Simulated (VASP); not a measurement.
# ZrC (CsCl type) (Pm-3m) in VASP: relaxation of cell and atoms with LDA

Aim: the relaxation of cell and atoms of ZrC (CsCl type) with LDA.

All numbers are computed with VASP 6.6.1; they aren't measurements. Logs are shortened: lines on timing, memory, paths and dates and some standing lists are left out, and cuts for length are marked.

**1. The cell of the first run**

Symmetry: Pm-3m, No. 221, cubic system. The conventional cell has a = 2.469 Å, b = 2.469 Å, c = 2.469 Å, α = 90.00°, β = 90.00°, γ = 90.00°. Within 2.8 Å of Zr (site symmetry m-3m) lie 8 C at 2.14 Å and 6 Zr at 2.47 Å. Within 2.8 Å of C (site symmetry m-3m) lie 8 Zr at 2.14 Å and 6 C at 2.47 Å.

**2. Relaxation of cell and atoms, LDA, target pressure 240 GPa, at which the enthalpy is minimised**

INCAR reads:

```
  PREC = Accurate
  ENCUT = 600
  EDIFF = 1E-7
  ISMEAR = -1
  SIGMA = 0.08
  LREAL = F
  LASPH = T
  NELM = 120
  ALGO = Normal
  ISIF = 3
  LWAVE = F
  LCHARG = F
  IBRION = 2
  NSW = 32
  EDIFFG = -0.005
  PSTRESS = 2400.0
  GGA_COMPAT = F
  NELMIN = 4
```

KPOINTS reads:

```
Automatic mesh
0
Gamma
  15 15 15
```

POSCAR reads:

```
ZrC
1.0
    2.4690888521      0.0000000000      0.0000000000
    0.0000000000      2.4690888521      0.0000000000
    0.0000000000      0.0000000000      2.4690888521
Zr C
1 1
Direct
    0.0000000000      0.0000000000      0.0000000000
    0.5000000000      0.5000000000      0.5000000000
```

Potentials or basis: VASP PAW LDA potentials, release 64 (Zr_sv, C).

Command:

```console
> cat potpaw_LDA.64/Zr_sv/POTCAR potpaw_LDA.64/C/POTCAR > POTCAR
> mpirun -np 1 vasp_std > vasp.out
```

OUTCAR:

```text
PREC = Accurate
   ENCUT = 600
   EDIFF = 1E-7
   ISMEAR = -1
   LREAL = F
   LASPH = T
   NELM = 120
   ISIF = 3
   IBRION = 2
   NSW = 32
   EDIFFG = -0.005
   PSTRESS = 2400.0
   NELMIN = 4

 ion  position               nearest neighbor table
   1  0.000  0.000  0.000-   2 2.14   2 2.14   2 2.14   2 2.14   2 2.14   2 2.14   2 2.14   2 2.14

   2  0.500  0.500  0.500-   1 2.14   1 2.14   1 2.14   1 2.14   1 2.14   1 2.14   1 2.14   1 2.14

  LATTYP: Found a simple cubic cell.
 ALAT       =     2.4690888521

  Lattice vectors:

 A1 = (   2.4690888521,   0.0000000000,   0.0000000000)
 A2 = (   0.0000000000,   2.4690888521,   0.0000000000)
 A3 = (   0.0000000000,   0.0000000000,   2.4690888521)

Analysis of symmetry for initial positions (statically):
=====================================================================
 Subroutine PRICEL returns:
 Original cell was already a primitive cell.

 Routine SETGRP: Setting up the symmetry group for a
 simple cubic supercell.

 Subroutine GETGRP returns: Found 48 space group operations
 (whereof 48 operations were pure point group operations)
 out of a pool of 48 trial point group operations.

The static configuration has the point symmetry O_h .

Analysis of symmetry for dynamics (positions and initial velocities):
=====================================================================
 Subroutine PRICEL returns:
 Original cell was already a primitive cell.

 Routine SETGRP: Setting up the symmetry group for a
 simple cubic supercell.

 Subroutine GETGRP returns: Found 48 space group operations
 (whereof 48 operations were pure point group operations)
 out of a pool of 48 trial point group operations.

The dynamic configuration has the point symmetry O_h .

 Subroutine INISYM returns: Found 48 space group operations
 (whereof 48 operations are pure point group operations),
 and found     1 'primitive' translations

----------------------------------------------------------------------------------------

                                     Primitive cell

  volume of cell :      15.0526

  direct lattice vectors                    reciprocal lattice vectors
     2.469088852  0.000000000  0.000000000     0.405007701  0.000000000  0.000000000
[... 95 lines left out ...]
   TEBEG  =    0.0;   TEEND  =   0.0 temperature during run
   PSTRESS= 2400.0 pullay stress
   NELECT =      16.0000    total number of electrons
   NUPDOWN=      -1.0000    fix difference up-down
   EMIN   =  10.00;   EMAX   =-10.00  energy-range for DOS
   EFERMI =   0.00;   METHOD = LEGACY
   ISMEAR =    -1;   SIGMA  =   0.08  broadening in eV -4-tet -1-fermi 0-gaus
   EFERMI_NEDOS =   21; number of points for ismear=-14 and -15
   IALGO  =     38    algorithm
   IMIX   =      4    mixing-type and parameters
     AMIX     =   0.40;   BMIX     =  1.00
     AMIX_MAG =   1.60;   BMIX_MAG =  1.00
  volume/ion in A,a.u.               =       7.53        50.79
  Fermi-wavevector in a.u.,A,eV,Ry     =   1.670750  3.157259 37.979373  2.791405
  Thomas-Fermi vector in A             =   2.756193
   LORBIT       =      0    0 simple, 1 ext, 2 COOP (PROOUT), +10 PAW based schemes
   GGA     = CA    functional components
   LHFCALC =     F    Hartree Fock is set to
   AEXX    =    0.0000 exact exchange contribution
   IVDW    =     0    specifies the selected vdW correction
   LEPSILON=     F    determine dielectric tensor
   LRPA    =     F    only Hartree local field effects (RPA)
 conjugate gradient relaxation of ions
 non-spin polarized calculation
  energy-cutoff  :      600.00
  volume of cell :       15.05
 maximum number of plane-waves:       515
 NGX is ok and might be reduce to    20

--------------------------------------- Ionic step        1  -------------------------------------------

 number of electron      16.0000002 magnetization

 Free energy of the ion-electron system (eV)
  ---------------------------------------------------
  ext. energy  EPLUGINS =         0.00000000
  ---------------------------------------------------
  free energy    TOTEN  =       -14.36676329 eV

  energy without entropy =      -14.33800320  energy(sigma->0) =      -14.35238325

------------------------ aborting loop because EDIFF is reached ----------------------------------------

  FORCE on cell =-STRESS in cart. coord.  units (eV):
  Direction    XX          YY          ZZ          XY          YZ          ZX
  --------------------------------------------------------------------------------------
  -------------------------------------------------------------------------------------
  Total       22.7214904     22.7214904     22.7214904      0.0000000     -0.0000000      0.0000000
  in kB     2418.4507174   2418.4507174   2418.4507174      0.0000000     -0.0000000      0.0000000
  external PRESSURE =      18.4507174 kB  Pullay stress =    2400.0000000 kB
[... 63 lines left out ...]
--------------------------------------- Ionic step        3  -------------------------------------------

 number of electron      16.0000002 magnetization

 Free energy of the ion-electron system (eV)
  ---------------------------------------------------
  ext. energy  EPLUGINS =         0.00000000
  ---------------------------------------------------
  free energy    TOTEN  =       -14.40911424 eV

  energy without entropy =      -14.38029931  energy(sigma->0) =      -14.39470678

 E-fermi :  17.9086     XC(G=0): -15.3324

 val. band max:       17.8905460554   @ k =   0.4000   0.3333   0.1333
 cond. band min:      17.9226614362   @ k =   0.4000   0.2000   0.0667
 fundamental gap:      0.0321153809
 Fermi energy:        17.9086409346

 k-point     1 :       0.0000    0.0000    0.0000
  band No.  band energies     occupation
      1     -30.5348      2.00000
      2      -6.4476      2.00000
      3      -6.4476      2.00000
      4      -6.4476      2.00000
      5       4.6348      2.00000
      6      13.7373      2.00000
      7      13.7373      2.00000
      8      20.1103      0.00000
      9      20.1103      0.00000
     10      20.1103      0.00000
     11      26.6730      0.00000
     12      26.6730      0.00000
[... 331 lines left out ...]
 k-point    24 :       0.3333    0.2000    0.0000
  band No.  band energies     occupation
      1     -29.6354      2.00000
      2     -10.0602      2.00000
      3      -7.8109      2.00000
      4      -5.7892      2.00000
      5       7.9048      2.00000
      6      12.6042      2.00000
      7      16.1358      2.00000
      8      17.0086      1.99997
      9      17.6944      1.87140
     10      24.1069      0.00000
     11      24.2447      0.00000
     12      28.1401      0.00000

 [... further k-points ...]
[... 5 lines left out ...]
  --------------------------------------------------------------------------------------
  -------------------------------------------------------------------------------------
  Total       22.5892602     22.5892602     22.5892602     -0.0000000      0.0000000      0.0000000
  in kB     2399.8858560   2399.8858560   2399.8858560     -0.0000000      0.0000000      0.0000000
  external PRESSURE =      -0.1141440 kB  Pullay stress =    2400.0000000 kB
[... 21 lines left out ...]
  energy  without entropy=      -14.3802993149  energy(sigma->0) =      -14.39470678

  enthalpy is  TOTEN    =         8.1812203384 eV   P V=       22.5903345817

 reached required accuracy - stopping structural energy minimisation
```

It took 44 s on 1 thread of Intel Xeon 8481C, shared host; peak memory 0.15 GiB.

What came out:

* Free energy: -14.4091 eV
* Relaxed volume: 7.54 Å³/atom
* Relaxed cell: a = 2.471 Å, b = 2.471 Å, c = 2.471 Å, α = 90.00°, β = 90.00°, γ = 90.00°
* Space group after relaxing (to 0.1 Å): Pm-3m (No. 221)
* Energy change on relaxing (the run minimises the enthalpy): -21.2 meV/atom
* Ionic steps: 3
* Pressure after relaxing: 240.0 GPa
* Band gap on the k mesh: zero (bands 8 and 9 overlap by 4.40 eV)

Step by step:
| step | energy change (eV) | largest force (eV/Å) | pressure (GPa) | volume (Å³) |
| --- | --- | --- | --- | --- |
| 1 | 0.0000 | 0.0000 | 241.85 | 15.05 |
| 2 | -0.2789 | 0.0000 | 229.63 | 15.24 |
| 3 | -0.0424 | 0.0000 | 239.99 | 15.08 |

Final structure:
```
Zr C
1.0
     2.47063    0.00000    0.00000
     0.00000    2.47063    0.00000
     0.00000    0.00000    2.47063
Zr C
1 1
Direct
  0.00000 0.00000 0.00000
  0.50000 0.50000 0.50000
```

Levels at points of the mesh, in eV from the Fermi level:
| k point | band 5 | band 6 | band 7 | band 8 | band 9 | band 10 | band 11 | band 12 |
| --- | --- | --- | --- | --- | --- | --- | --- | --- |
| (0.00, 0.00, 0.00) | -13.27 | -4.17 | -4.17 | 2.20 | 2.20 | 2.20 | 8.76 | 8.76 |

Caveat: the cell is relaxed towards a set pressure, so the run minimises the enthalpy, not the energy.

The gap in the log of VASP goes by the Fermi energy; the results here count the filled bands.